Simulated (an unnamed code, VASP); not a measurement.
## CrTeSe in VASP and in the unnamed code

Contents of INCAR:

```
ALGO = Normal
DIPOL = 0.5 0.5 0.293
EDIFF = 1E-6
ENCUT = 520
IDIPOL = 3
ISIF = 2
ISMEAR = 0
LASPH = T
LCHARG = F
LDIPOL = T
LREAL = F
LWAVE = F
NBANDS = 19
NELM = 80
PREC = Accurate
SIGMA = 0.01
```

The input KPOINTS:

```
k-points
0
Gamma
  12 12 1
```

File POSCAR:

```
CrTeSe
1.0
    3.3515375531      0.0000000000      0.0000000000
   -1.6757687765      2.9025166627      0.0000000000
    0.0000000000      0.0000000000     30.7528300408
Cr Se Te
1 1 1
Direct
    0.3333333333      0.6666666667      0.2954920676
    0.6666666667      0.3333333333      0.3438641267
    0.6666666667      0.3333333333      0.2386117834
```

Input for the unnamed code:

```yaml
crystal:
  lattice:
    - [3.3515375531, 0.0, 0.0]
    - [-1.6757687765, 2.9025166627, 0.0]
    - [0.0, 0.0, 30.7528300408]
  atoms:
    - { symbol: Cr, position: [0.3333333333, 0.6666666667, 0.2954920676] }
    - { symbol: Se, position: [0.6666666667, 0.3333333333, 0.3438641267] }
    - { symbol: Te, position: [0.6666666667, 0.3333333333, 0.2386117834] }
  periodic: [true, true, false]
kpoints:
  mp_grid: { grid: [12, 12, 1] }
  band_path:
    path: [[0.0, 0.0, 0.0], [0.5, 0.0, 0.0], [0.3333333333, 0.3333333333, 0.0]]
    npoints: 1
hamiltonian:
  xc: lda
scf:
  occupations: { method: fixed }
  n_extra_bands: 4
output:
  forces: true
  stress: true
  eigenvalues: true
```

Alike in both runs: task single point; functional LDA; k mesh 12 × 12 × 1; no spin polarisation.

|  | VASP | unnamed code |
| --- | --- | --- |
| version | VASP 6.6.1 | unnamed code |
| potentials or method | VASP PAW LDA potentials, release 64 (Cr_pv, Se, Te) | plane waves, PAW |
| plane-wave cutoff (eV) | 520 | 420 |
| occupations | gaussian, width 0.01 eV | fixed |
| valence electrons in the cell | 24 | 46 |

```csv
,VASP,unnamed code,unnamed code less VASP
gap on the k mesh at the Fermi level (eV),0.54,0.55,+0.005
rms of the force components (eV/Å),0.173,0.185,+0.0129
```

LDA's correlation is that of Perdew and Zunger in VASP and of Perdew and Wang (1992) in the unnamed code. Atom by atom the forces differ by 0.013 eV/Å (rms over components). VASP's potentials hold 24 valence electrons a cell and the unnamed code's 46, so a difference there can come from the potentials and not from the codes.

Neither program's run includes spin-orbit coupling.

Run times:

|  | VASP | unnamed code |
| --- | --- | --- |
| wall time | not given | 5.9 s |
| run on | 1 core | 4 threads |
| processor | Intel Xeon Platinum 8488C (Sapphire Rapids) | Arm Neoverse V1 |
| launch command | `mpirun -np 1 vasp_std > vasp.out` | `dft run input.yaml --threads 4 --pin off --max-ram 5529MiB --backend cpu --events-out ev --progress --plain --runs-dir out` |

Each time is that of a single run on a host shared with other jobs, which can slow it. A time includes anything else that the run computed. The unnamed code was a development build. These times show the scale of the cost.
